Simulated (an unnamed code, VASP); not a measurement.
Si in VASP and in the unnamed code

```
Si
1.0
    -3.30313    3.30313    1.90948
     3.30313   -3.30313    1.90948
     3.30313    3.30313   -1.90948
Si
4
Cartesian
  -2.1219 2.1219 1.9095
  2.1219 -2.1219 1.9095
  2.1219 2.1219 1.9095
  1.1812 1.1812 0.0000
```

Change from the starting cell: volume scaled by 0.98.

Alike in both runs: task single point; functional PBEsol; k mesh 8 × 8 × 8; occupations fermi-dirac, width 0.05 eV; no spin polarisation.

|  | VASP | unnamed code |
| --- | --- | --- |
| version | VASP 6.6.1 | unnamed code |
| potentials or method | VASP PAW PBE potentials, release 64 (Si), cutoff 520 eV | all-electron LAPW, scalar-relativistic |

```csv
,VASP,unnamed code,unnamed code less VASP
gap on the k mesh at the Fermi level (eV),0.15,0.16,+0.011
least direct gap on the mesh (eV),0.26,0.27,+0.010
pressure (GPa),1.6,1.4,-0.16
rms of the force components (eV/Å),0.011,0.009,-0.0016
```

VASP's potentials were made for PBE, not for PBEsol. Atom by atom the forces differ by 0.002 eV/Å (rms over components). The unnamed code ran all-electron here, and VASP with PAW potentials.

How long it took:

- unnamed code: 6.6 s of wall time on 2 threads of an Intel Xeon 6975P-C (Granite Rapids), started by `dft run input.yaml --threads 2 --pin off --max-ram 8192MiB --backend cpu --events-out ev --progress --plain --runs-dir out`.

Each time is that of a single run on a host shared with other jobs, which can slow it. A time includes anything else that the run computed. The unnamed code was a development build.
